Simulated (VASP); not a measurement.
Set up this calculation in VASP 6.6.1, as the native input.

| Quantity | Value |
| --- | --- |
| Task | single point |
| Functional | PBE |
| Potentials or basis | VASP PAW PBE potentials, release 64 (In_d) |
| Cutoff | 520 eV |
| k mesh | 18 × 18 × 18 |
| Occupations | gaussian, width 0.15 eV |
| Spin | no spin polarisation |
| Dipole correction | no |
| Further INCAR settings | ALGO = Fast; EDIFF = 1e-07; NBANDS = 12 |

The structure of In lies in POSCAR:

```
In
1.0
   -1.7177366470      1.7177366470      2.2803824584
    1.7177366470     -1.7177366470      2.2803824584
    1.6724772910      1.6724772910     -2.2803824584
In
1
Direct
    0.0000000000      0.0000000000      0.0000000000
```

This cell differs from its parent crystal: engineering shear strain xy -0.0267, normal strain along z -0.0467.

One way to write it, as run:

INCAR

```
SYSTEM = In
  PREC = Accurate
  ENCUT = 520
  EDIFF = 1E-7
  ISMEAR = 0
  SIGMA = 0.15
  LREAL = .FALSE.
  LASPH = .TRUE.
  NELM = 60
  ALGO = Fast
  ISIF = 2
  LWAVE = .FALSE.
  LCHARG = .FALSE.
  GGA = PE
  NBANDS = 12
```

KPOINTS

```
Automatic mesh
0
G
  18 18 18
  0 0 0
```

Potentials or basis: VASP PAW PBE potentials, release 64 (In_d).

Command:

```console
$ cat potpaw_PBE.64/In_d/POTCAR > POTCAR
$ mpirun -np 1 vasp_std > vasp.out
```

Results of the run:

```yaml
Pressure: 1.8 GPa
Band_gap_on_the_k_mesh: zero (an odd number of electrons rules out a gap without spin polarisation)
```

Caveat: the cell differs from its parent crystal (engineering shear strain xy -0.0267, normal strain along z -0.0467); spin-orbit coupling is left out, which moves the levels of the heavy elements.

Wall time 4.8 min on 1 thread of Oxide Virtual Turin-like Processor (shared host), peak memory 0.33 GiB.
